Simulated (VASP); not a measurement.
**WS2: single point with PBEsol**

The system is WS2.

```
CELL_PARAMETERS angstrom
-3.14761 0.00000 0.00000
0.00000 5.45181 0.00000
1.57380 -0.90864 -6.37046
ATOMIC_POSITIONS crystal
W 0.50211 0.50082 0.00422
W 0.99991 0.99986 0.99981
S 0.86176 0.61119 0.72351
S 0.39436 0.14085 0.78871
S 0.10767 0.71835 0.21534
S 0.64030 0.19764 0.28060
```

This cell differs from its parent crystal: atoms displaced along a vibrational mode.

* Program: VASP 6.6.1
* Task: single point
* Functional: PBEsol
* Potentials or basis: VASP PAW PBE potentials, release 64 (W_sv, S)
* Cutoff: 520 eV
* k mesh: 10 × 6 × 10
* Occupations: gaussian, width 0.05 eV
* Spin: no spin polarisation
* Dipole correction: no
* Further INCAR settings: ALGO = Normal; EDIFF = 1e-06; NBANDS = 35

```json
{
  "Pressure": "4.6 GPa",
  "Largest force": "4.097 eV/Å",
  "Band gap on the k mesh": "0.86 eV (least direct gap 1.74 eV)"
}
```

Forces in eV/Å, atoms in the order of the input:
```
W    0.000  0.592  1.013
W    0.000  0.773 -0.844
S    0.000  0.566 -2.255
S    0.000 -0.952  3.570
S    0.000 -1.801 -3.680
S    0.000  0.822  2.196
```

Stress tensor (GPa, compression positive):
```
4.03 0.00 0.00
0.00 6.90 0.60
0.00 0.60 2.94
```

Levels at points of the mesh, in eV from the valence-band top:
```csv
k point,band 22,band 23,band 24,band 25,band 26,band 27,band 28,band 29,band 30,band 31
"(0.00, 0.00, 0.00)",-2.45,-2.04,-1.52,-1.48,-0.82,1.77,2.08,2.12,2.25,2.35
"(0.50, 0.00, 0.00)",-3.68,-2.60,-2.49,-1.41,-1.35,1.45,1.72,2.26,2.60,2.85
"(0.00, 0.50, 0.00)",-2.19,-2.16,-2.14,-1.35,-1.17,1.05,1.35,1.77,1.92,2.85
"(0.50, 0.50, 0.00)",-2.61,-1.94,-1.79,-1.59,-1.48,2.15,2.18,2.25,2.40,3.10
"(0.00, 0.00, 0.50)",-2.65,-2.37,-1.62,-1.60,0.00,1.97,2.07,2.10,2.17,2.21
"(0.00, 0.50, 0.50)",-2.56,-2.20,-2.12,-1.39,-1.28,1.64,1.70,1.75,1.87,2.62
```

Run time: 10 min on 1 thread of Intel(R) Xeon(R) Processor (Emerald Rapids) (shared host), peak memory 0.59 GiB.

Caveat: the cell differs from its parent crystal (atoms displaced along a vibrational mode); the cell stands under pressure; the PAW data sets were made with another functional, which shifts forces and pressure a little; spin-orbit coupling is left out, which moves the levels of the heavy elements. A k mesh can miss the band edges.
